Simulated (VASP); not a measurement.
Wanted: the native input for a VASP 6.6.1 run.

- Task: relaxation of volume and atoms at fixed shape
- Functional: PBEsol
- Potentials or basis: VASP PAW PBE potentials, release 64 (Zn)
- Cutoff: 500 eV
- k mesh: 10 × 10 × 5
- Occupations: gaussian, width 0.02 eV
- Spin: no spin polarisation
- Dipole correction: no
- Further INCAR settings: ALGO = Normal; EDIFF = 1e-07; IBRION = 2; EDIFFG = -0.03; NSW = 80; ISIF = 8

The structure of Zn lies in POSCAR:

```
Zn
1.0
    2.6700000000      0.0000000000      0.0000000000
   -1.3350000000      2.3122878281      0.0000000000
    0.0000000000      0.0000000000      4.9660000000
Zn
2
Direct
    0.3333333333      0.6666666667      0.2500000000
    0.6666666667      0.3333333333      0.7500000000
```

One way to write it, as run:

INCAR

```
SYSTEM = Zn
  PREC = Accurate
  ENCUT = 500
  EDIFF = 1E-7
  ISMEAR = 0
  SIGMA = 0.02
  LREAL = .FALSE.
  LASPH = .TRUE.
  NELM = 120
  ALGO = Normal
  ISIF = 8
  LWAVE = .FALSE.
  LCHARG = .FALSE.
  GGA = PS
  IBRION = 2
  NSW = 80
  EDIFFG = -0.03
  GGA_COMPAT = .FALSE.
  NELMIN = 4
```

KPOINTS

```
regular mesh
0
G
  10 10 5
  0 0 0
```

Potentials or basis: VASP PAW PBE potentials, release 64 (Zn).

Launch:

```sh
$ cat potpaw_PBE.64/Zn/POTCAR > POTCAR
$ mpirun -np 1 vasp_std > vasp.out
```

Results of the run:

```json
{"Relaxed volume": "14.28 Å³/atom", "Relaxed cell": "a = 2.607 Å, b = 2.607 Å, c = 4.850 Å, α = 90.00°, β = 90.00°, γ = 120.00°", "Space group after relaxing (to 0.1 Å)": "P6_3/mmc (No. 194)", "Energy gained by relaxing": "19.4 meV/atom", "Ionic steps": "3", "Pressure after relaxing": "0.0 GPa", "Band gap on the k mesh": "zero (bands 12 and 13 overlap by 4.12 eV)"}
```

Caveat: the PAW data sets were made with another functional, which shifts forces and pressure a little.

It took 48 s on 1 thread of Intel Xeon 8481C, with other jobs on the host, peak memory 0.15 GiB.
